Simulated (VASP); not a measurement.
# ZnSe in VASP: further runs

ZnSe is run at these levels: PBE; tasks: single point.

All numbers are computed with VASP 6.6.1; they aren't measurements. Logs are shortened: lines on timing, memory, paths and dates and some standing lists are left out, and cuts for length are marked.

### Step 1. The cell of the first run

It takes space group F-43m (No. 216, cubic). The conventional cell has a = 5.732 Å, b = 5.732 Å, c = 5.732 Å, α = 90.00°, β = 90.00°, γ = 90.00°. Zn (site symmetry -43m) has 4 Se at 2.48 Å within 3.3 Å. Se (site symmetry -43m) has 4 Zn at 2.48 Å within 3.3 Å.

### Step 2. Single point, PBE

File INCAR:

```
PREC = Accurate
ENCUT = 520
EDIFF = 1E-7
ISMEAR = 0
SIGMA = 0.1
LREAL = False
LASPH = True
NELM = 80
ALGO = Normal
ISIF = 2
LWAVE = False
LCHARG = True
GGA = PE
LELF = True
LVHAR = True
NBANDS = 46
```

File KPOINTS:

```
Automatic mesh
0
Gamma
  4 2 2
```

File POSCAR:

```
ZnSe
1.0
    0.0000000000      2.8659201419      2.8659201419
    5.7318402837      2.8659201419     -2.8659201419
   -5.7318402837      2.8659201419     -2.8659201419
Zn Se
4 4
Direct
    0.0000000000      0.0000000000      1.0000000000
    0.5000000000      0.5000000000      0.0000000000
    0.5000000000      1.0000000000      0.5000000000
    0.0000000000      0.5000000000      0.5000000000
    0.5000000000      0.1250000000      0.8750000000
    0.0000000000      0.6250000000      0.8750000000
    0.0000000000      0.1250000000      0.3750000000
    0.5000000000      0.6250000000      0.3750000000
```

Potentials or basis: VASP PAW PBE potentials, release 64 (Zn, Se).

Run with:

```bash
$ cat potpaw_PBE.64/Zn/POTCAR potpaw_PBE.64/Se/POTCAR > POTCAR
$ mpirun -np 1 vasp_std > vasp.out
```

OUTCAR:

```text
PREC = Accurate
   ENCUT = 520
   EDIFF = 1E-7
   ISMEAR = 0
   LREAL = False
   LASPH = True
   NELM = 80
   ISIF = 2
   GGA = PE

 ion  position               nearest neighbor table
   1  0.000  0.000  0.000-   6 2.48   7 2.48   5 2.48   5 2.48
   2  0.500  0.500  0.000-   5 2.48   8 2.48   6 2.48   6 2.48
   3  0.500  0.000  0.500-   5 2.48   8 2.48   7 2.48   7 2.48
   4  0.000  0.500  0.500-   6 2.48   7 2.48   8 2.48   8 2.48
   5  0.500  0.125  0.875-   2 2.48   3 2.48   1 2.48   1 2.48
   6  0.000  0.625  0.875-   1 2.48   4 2.48   2 2.48   2 2.48
   7  0.000  0.125  0.375-   1 2.48   4 2.48   3 2.48   3 2.48
   8  0.500  0.625  0.375-   2 2.48   3 2.48   4 2.48   4 2.48

  LATTYP: Found a base centered orthorhombic cell.
 ALAT       =     8.1060462667
 B/A-ratio  =     1.4142135623
 C/A-ratio  =     0.5000000000

  Lattice vectors:

 A1 = (   5.7318402837,   2.8659201419,  -2.8659201419)
 A2 = (  -5.7318402837,   2.8659201419,  -2.8659201419)
 A3 = (   0.0000000000,   2.8659201419,   2.8659201419)

Analysis of symmetry for initial positions (statically):
=====================================================================
 Subroutine PRICEL returns following result:

  LATTYP: Found a face centered cubic cell.
 ALAT       =     5.7318402837

  Lattice vectors:

 A1 = (   2.8659201418,   0.0000000000,  -2.8659201419)
 A2 = (   0.0000000000,   2.8659201419,  -2.8659201419)
 A3 = (   2.8659201419,   2.8659201419,   0.0000000000)

   4 primitive cells build up your supercell.

 Routine SETGRP: Setting up the symmetry group for a
 base centered orthorhombic supercell.

 Subroutine GETGRP returns: Found  4 space group operations
 (whereof  4 operations were pure point group operations)
 out of a pool of  8 trial point group operations.

The static configuration has the point symmetry C_2v.

Analysis of symmetry for dynamics (positions and initial velocities):
=====================================================================
 Subroutine PRICEL returns following result:

  LATTYP: Found a face centered cubic cell.
 ALAT       =     5.7318402837

  Lattice vectors:

 A1 = (   2.8659201418,   0.0000000000,  -2.8659201419)
 A2 = (   0.0000000000,   2.8659201419,  -2.8659201419)
 A3 = (   2.8659201419,   2.8659201419,   0.0000000000)

   4 primitive cells build up your supercell.

 Routine SETGRP: Setting up the symmetry group for a
 base centered orthorhombic supercell.

 Subroutine GETGRP returns: Found  4 space group operations
 (whereof  4 operations were pure point group operations)
 out of a pool of  8 trial point group operations.

The dynamic configuration has the point symmetry C_2v.

 Subroutine INISYM returns: Found  4 space group operations
 (whereof  4 operations are pure point group operations),
 and found     4 'primitive' translations

----------------------------------------------------------------------------------------

                                     Primitive cell

  volume of cell :      47.0785

  direct lattice vectors                    reciprocal lattice vectors
     2.865920142  0.000000000 -2.865920142     0.174464038 -0.174464038 -0.174464038
     0.000000000  2.865920142 -2.865920142    -0.174464038  0.174464038 -0.174464038
     2.865920142  2.865920142  0.000000000     0.174464038  0.174464038  0.174464038

  length of vectors
     4.053023133  4.053023133  4.053023133     0.302180578  0.302180578  0.302180578

  position of ions in fractional coordinates (direct lattice)
     0.000000000  0.000000000  0.000000000
     0.750000000  0.750000000  0.750000000

  ion indices of the primitive-cell ions
   primitive index   ion index
                 1           1
                 2           6

----------------------------------------------------------------------------------------

 KPOINTS: Automatic mesh

Automatic generation of k-mesh.
 Grid dimensions read from file:
 generate k-points for:    4    2    2

 Generating k-lattice:

  Cartesian coordinates                     Fractional coordinates (reciprocal lattice)
     0.000000000  0.043616009  0.043616009     0.250000000  0.000000000  0.000000000
     0.043616009  0.043616009 -0.043616009     0.000000000  0.500000000  0.000000000
    -0.043616009  0.043616009 -0.043616009     0.000000000  0.000000000  0.500000000

  Length of vectors
     0.061682352  0.075545144  0.075545144

  Shift w.r.t. Gamma in fractional coordinates (k-lattice)
     0.000000000  0.000000000  0.000000000

 Subroutine IBZKPT returns following result:
 ===========================================

 Found      9 irreducible k-points:

 Following reciprocal coordinates:
            Coordinates               Weight
  0.000000  0.000000  0.000000      1.000000
  0.250000  0.000000  0.000000      2.000000
  0.500000  0.000000  0.000000      1.000000
  0.000000  0.500000 -0.000000      2.000000
  0.250000  0.500000 -0.000000      4.000000
  0.500000  0.500000 -0.000000      2.000000
  0.000000  0.500000  0.500000      1.000000
  0.250000  0.500000  0.500000      2.000000
  0.500000  0.500000  0.500000      1.000000
   k-points           NKPTS =      9   k-points in BZ     NKDIM =      9   number of bands    NBANDS=     46
   number of dos      NEDOS =    301   number of ions     NIONS =      8
   total plane-waves  NPLWV =  87480
   dimension x,y,z NGX =    30 NGY =   54 NGZ =   54
   dimension x,y,z NGXF=    60 NGYF=  108 NGZF=  108
   ions per type =               4   4
   NGX,Y,Z   is equivalent  to a cutoff of  12.31, 12.79, 12.79 a.u.
   NGXF,Y,Z  is equivalent  to a cutoff of  24.61, 25.58, 25.58 a.u.
 SYSTEM =  unknown system
   PREC   = accura    normal or accurate (medium, high low for compatibility)
   ISTART =      0    job   : 0-new  1-cont  2-samecut
   ICHARG =      2    charge: 1-file 2-atom 10-const
   ISPIN  =      1    spin polarized calculation?
   LNONCOLLINEAR =      F non collinear calculations
   LSORBIT =      F    spin-orbit coupling
   LASPH  =      T    aspherical Exc in radial PAW
   ENCUT  =  520.0 eV  38.22 Ry    6.18 a.u.   7.54 13.05 13.05*2*pi/ulx,y,z
   NELM   =     80;   NELMIN=  2; NELMDL= -5     # of ELM steps
   EDIFF  = 0.1E-06   stopping-criterion for ELM
   LREAL  =      F    real-space projection
   EDIFFG = 0.1E-05   stopping-criterion for IOM
   NSW    =      0    number of steps for IOM
   IBRION =     -1    ionic relax: 0-MD 1-quasi-New 2-CG
   NFREE  =      0    steps in history (QN), initial steepest desc. (CG)
   ISIF   =      2    stress and relaxation
   ISYM   =      2    0-nonsym 1-usesym 2-fastsym
   POTIM  = 0.5000    time-step for ionic-motion
   TEBEG  =    0.0;   TEEND  =   0.0 temperature during run
   PSTRESS=    0.0 pullay stress
   NELECT =      72.0000    total number of electrons
   NUPDOWN=      -1.0000    fix difference up-down
   EMIN   =  10.00;   EMAX   =-10.00  energy-range for DOS
   EFERMI =   0.00;   METHOD = LEGACY
   ISMEAR =     0;   SIGMA  =   0.10  broadening in eV -4-tet -1-fermi 0-gaus
   EFERMI_NEDOS =   21; number of points for ismear=-14 and -15
   IALGO  =     38    algorithm
   IMIX   =      4    mixing-type and parameters
     AMIX     =   0.40;   BMIX     =  1.00
     AMIX_MAG =   1.60;   BMIX_MAG =  1.00
  volume/ion in A,a.u.               =      23.54       158.85
  Fermi-wavevector in a.u.,A,eV,Ry     =   1.188206  2.245383 19.209147  1.411832
  Thomas-Fermi vector in A             =   2.324340
   LORBIT       =      0    0 simple, 1 ext, 2 COOP (PROOUT), +10 PAW based schemes
   GGA     = PE    functional components
   LHFCALC =     F    Hartree Fock is set to
   AEXX    =    0.0000 exact exchange contribution
   IVDW    =     0    specifies the selected vdW correction
   LEPSILON=     F    determine dielectric tensor
   LRPA    =     F    only Hartree local field effects (RPA)
 non-spin polarized calculation
 Gauss-broadening in eV      SIGMA  =   0.10
  energy-cutoff  :      520.00
  volume of cell :      188.31
 maximum number of plane-waves:      5122
   NGX = 15   NGY = 27   NGZ = 27

 number of electron      71.9999997 magnetization

 Free energy of the ion-electron system (eV)
  ---------------------------------------------------
  ext. energy  EPLUGINS =         0.00000000
  ---------------------------------------------------
  free energy    TOTEN  =       -23.99302627 eV

  energy without entropy =      -23.99302627  energy(sigma->0) =      -23.99302627

 E-fermi :   1.7975     XC(G=0):  -9.1610

 val. band max:        1.3452164494   @ k =   0.0000   0.0000   0.0000
 cond. band min:       2.4928759782   @ k =   0.0000   0.0000   0.0000
 fundamental gap:      1.1476595288
 Fermi energy:         1.7974588318

 k-point     1 :       0.0000    0.0000    0.0000
  band No.  band energies     occupation
      1     -11.7014      2.00000
      2     -10.9672      2.00000
      3     -10.9672      2.00000
      4     -10.7183      2.00000
      5      -5.1021      2.00000
      6      -5.1016      2.00000
[... 38 lines left out ...]
     45       7.7179      0.00000
     46       7.7184      0.00000

 k-point     2 :       0.2500    0.0000    0.0000
  band No.  band energies     occupation
      1     -11.4620      2.00000
      2     -10.8448      2.00000
      3     -10.8448      2.00000
      4     -10.7372      2.00000
      5      -5.0767      2.00000
      6      -5.0695      2.00000
[... 38 lines left out ...]
     45       7.5381      0.00000
     46       8.0333      0.00000

 k-point     3 :       0.5000    0.0000    0.0000
  band No.  band energies     occupation
      1     -10.9840      2.00000
      2     -10.9840      2.00000
      3     -10.7139      2.00000
      4     -10.7139      2.00000
      5      -5.0073      2.00000
      6      -5.0073      2.00000
[... 38 lines left out ...]
     45       8.0798      0.00000
     46       8.0799      0.00000

 k-point     4 :       0.0000    0.5000   -0.0000
  band No.  band energies     occupation
      1     -11.3628      2.00000
      2     -11.3628      2.00000
      3     -10.8505      2.00000
      4     -10.8505      2.00000
      5      -5.0552      2.00000
      6      -5.0552      2.00000
[... 38 lines left out ...]
     45       7.7536      0.00000
     46       7.7560      0.00000

 k-point     5 :       0.2500    0.5000   -0.0000
  band No.  band energies     occupation
      1     -11.1723      2.00000
      2     -11.1723      2.00000
      3     -10.7933      2.00000
      4     -10.7933      2.00000
      5      -5.0539      2.00000
      6      -5.0539      2.00000
[... 38 lines left out ...]
     45       8.0163      0.00000
     46       8.0180      0.00000

 k-point     6 :       0.5000    0.5000   -0.0000
  band No.  band energies     occupation
      1     -10.8504      2.00000
      2     -10.8504      2.00000
      3     -10.8504      2.00000
      4     -10.8504      2.00000
      5      -5.0168      2.00000
      6      -5.0168      2.00000
[... 38 lines left out ...]
     45       8.8222      0.00000
     46       8.8222      0.00000

 k-point     7 :       0.0000    0.5000    0.5000
  band No.  band energies     occupation
      1     -11.2491      2.00000
      2     -11.2491      2.00000
      3     -10.9842      2.00000
      4     -10.9842      2.00000
      5      -5.0984      2.00000
      6      -5.0984      2.00000
[... 38 lines left out ...]
     45       8.0814      0.00000
     46       8.0814      0.00000

 k-point     8 :       0.2500    0.5000    0.5000
  band No.  band energies     occupation
      1     -11.1135      2.00000
      2     -11.1135      2.00000
      3     -10.8562      2.00000
      4     -10.8562      2.00000
      5      -5.0379      2.00000
      6      -5.0379      2.00000
[... 38 lines left out ...]
     45       8.4573      0.00000
     46       8.4593      0.00000

 k-point     9 :       0.5000    0.5000    0.5000
  band No.  band energies     occupation
      1     -10.9670      2.00000
      2     -10.9670      2.00000
      3     -10.7184      2.00000
      4     -10.7184      2.00000
      5      -5.0518      2.00000
      6      -5.0518      2.00000
[... 38 lines left out ...]
     45       7.7194      0.00000
     46       7.7194      0.00000

------------------------ aborting loop because EDIFF is reached ----------------------------------------

  FORCE on cell =-STRESS in cart. coord.  units (eV):
  Direction    XX          YY          ZZ          XY          YZ          ZX
  --------------------------------------------------------------------------------------
  -------------------------------------------------------------------------------------
  Total        0.1049728      0.4911149      0.4911149      0.0000000      0.0841318     -0.0000000
  in kB        0.8931101      4.1784135      4.1784135      0.0000000      0.7157947     -0.0000000
  external PRESSURE =       3.0833124 kB  Pullay stress =       0.0000000 kB

 VOLUME and BASIS-vectors are now :
 -----------------------------------------------------------------------------
  energy-cutoff  :      520.00
  volume of cell :      188.31
      direct lattice vectors                 reciprocal lattice vectors
     0.000000000  2.865920142  2.865920142     0.000000000  0.174464038  0.174464038
     5.731840284  2.865920142 -2.865920142     0.087232019  0.087232019 -0.087232019
    -5.731840284  2.865920142 -2.865920142    -0.087232019  0.087232019 -0.087232019

 POSITION                                       TOTAL-FORCE (eV/Angst)
 -----------------------------------------------------------------------------------
      0.00000      0.00000      0.00000        -0.014756      0.000000      0.000000
      2.86592      2.86592      0.00000        -0.014756      0.000000      0.000000
     -2.86592      2.86592      0.00000        -0.014756      0.000000      0.000000
      0.00000      2.86592     -2.86592        -0.014756      0.000000      0.000000
     -4.29888      4.29888     -1.43296         0.014756      0.000000      0.000000
     -1.43296      4.29888     -4.29888         0.014756      0.000000      0.000000
     -1.43296      1.43296     -1.43296         0.014756      0.000000      0.000000
      1.43296      4.29888     -1.43296         0.014756      0.000000      0.000000
 -----------------------------------------------------------------------------------
    total drift:                                0.000013      0.000002     -0.000002

  FREE ENERGIE OF THE ION-ELECTRON SYSTEM (eV)
  ---------------------------------------------------
  free  energy   TOTEN  =       -23.9930262715 eV

  energy  without entropy=      -23.9930262715  energy(sigma->0) =      -23.99302627
```

It took 1.8 min on 1 thread of Intel Xeon Platinum 8259CL at 2.50GHz (Skylake/Cascade Lake), shared host; peak memory 0.3 GiB.

Results:

- Free energy: -23.9930 eV
- Pressure: 0.3 GPa
- Band gap on the k mesh: 1.15 eV

Caveat: the k points lie up to 0.47 Å⁻¹ apart. A hybrid or GW would open this gap; PBE tends to underestimate it.

### Step 3. Single point, PBE

File INCAR:

```
SYSTEM = ZnSe
ALGO = Normal ; EDIFF = 1E-7
ENCUT = 520 ; GGA = PE
ISIF = 2 ; ISMEAR = 0
LASPH = .TRUE. ; LCHARG = .FALSE.
LREAL = .FALSE. ; LWAVE = .FALSE.
NBANDS = 46 ; NELM = 80
PREC = Accurate ; SIGMA = 0.1
```

File KPOINTS:

```
k-points
0
G
  4 2 2
  0 0 0
```

File POSCAR:

```
ZnSe
1.0
    0.0022429846      2.8775974622      2.8796496552
    5.6814279273      2.8777209914     -2.8752177988
   -5.6891732956      2.8799280766     -2.8865807520
Zn Se
4 4
Direct
   -0.0009049440     -0.0005742591      0.9993198772
    0.5001876697      0.5009134817      0.0010281008
    0.5005427223      1.0003202654      0.5006399420
    0.0010287432      0.4990040919      0.4996551814
    0.4987598542      0.1256079598      0.8751644840
   -0.0001882226      0.6249608517      0.8744955514
    0.0001870545      0.1246637149      0.3744298539
    0.5003871227      0.6251038937      0.3752670094
```

Potentials or basis: VASP PAW PBE potentials, release 64 (Zn, Se).

Run with:

```bash
$ cat potpaw_PBE.64/Zn/POTCAR potpaw_PBE.64/Se/POTCAR > POTCAR
$ mpirun -np 1 vasp_std > vasp.out
```

It took 2.2 min on 1 thread of Intel Xeon Platinum 8259CL at 2.50GHz (Skylake/Cascade Lake), shared host; peak memory 0.31 GiB.

Results (log left out):

```
Free energy            : -23.9942 eV
Pressure               : 0.2 GPa
Largest force          : 0.019 eV/Å
Band gap on the k mesh : 1.11 eV
```

Forces on the atoms (eV/Å):
```
Zn  -0.004  0.012 -0.014
Zn  -0.003 -0.010  0.006
Zn  -0.005 -0.003  0.000
Zn   0.002  0.005 -0.016
Se   0.009  0.004  0.010
Se  -0.005 -0.004  0.005
Se  -0.002 -0.011  0.009
Se   0.008  0.007  0.001
```

Stress tensor (GPa, compression positive):
```
 0.31  0.04 -0.08
 0.04  0.21  0.05
-0.08  0.05  0.18
```

Levels at points of the mesh, in eV from the valence-band top:
| k point | band 34 | band 35 | band 36 | band 37 | band 38 | band 39 |
| --- | --- | --- | --- | --- | --- | --- |
| (0.00, 0.00, 0.00) | -0.05 | -0.04 | 0.00 | 1.11 | 2.44 | 2.45 |
| (0.50, 0.00, 0.00) | -2.40 | -0.93 | -0.93 | 3.97 | 3.97 | 5.41 |
| (0.00, 0.50, 0.00) | -0.51 | -0.46 | -0.46 | 2.61 | 2.62 | 3.66 |
| (0.50, 0.50, 0.00) | -1.51 | -1.50 | -1.50 | 3.72 | 3.72 | 3.73 |
| (0.00, 0.00, 0.50) | -0.50 | -0.45 | -0.45 | 2.62 | 2.62 | 3.65 |
| (0.50, 0.00, 0.50) | -1.52 | -1.51 | -1.51 | 3.70 | 3.71 | 3.72 |
| (0.00, 0.50, 0.50) | -1.24 | -0.93 | -0.92 | 3.76 | 3.76 | 3.97 |
| (0.50, 0.50, 0.50) | -0.89 | -0.82 | -0.81 | 2.43 | 2.44 | 3.04 |

Caveat: the k points lie up to 0.47 Å⁻¹ apart.
